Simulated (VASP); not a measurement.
A run of VASP 6.6.1:

Contents of INCAR:

```
SYSTEM = Ti3Se
ALGO = Normal
EDIFF = 1E-6
ENCUT = 500
GGA = PE
GGA_COMPAT = .False.
ISIF = 2
ISMEAR = -1
LASPH = .True.
LCHARG = .True.
LELF = .True.
LREAL = .False.
LVHAR = .True.
LWAVE = .False.
NBANDS = 29
NELM = 120
PREC = Accurate
SIGMA = 0.05
```

KPOINTS

```
k-points
0
Gamma
  9 9 4
  0 0 0
```

Contents of POSCAR:

```
Ti3Se
1.0
    3.1974455988      0.0000000000      0.0000000000
   -1.5987227994      2.7690691158      0.0000000000
    0.0000000000      0.0000000000      7.9427450000
Se Ti
1 3
Direct
    0.0000000000      0.0000000000      0.0000000000
    0.6666666667      0.3333333333      0.5000000000
    0.3333333333      0.6666666667      0.7729020000
    0.3333333333      0.6666666667      0.2270980000
```

Potentials or basis: VASP PAW PBE potentials, release 64 (Se, Ti_sv).

Launch:

```bash
$ cat potpaw_PBE.64/Se/POTCAR potpaw_PBE.64/Ti_sv/POTCAR > POTCAR
$ mpirun -np 1 vasp_std > vasp.out
```

Hardware: 1 thread of Intel Xeon 8481C, with other jobs on the host.

Task: How long does it take, and how much memory?

Result: Run time: 100 s on 1 thread of Intel Xeon 8481C (shared host), peak memory 0.21 GiB. Counts: scf iterations 16, k points 36.
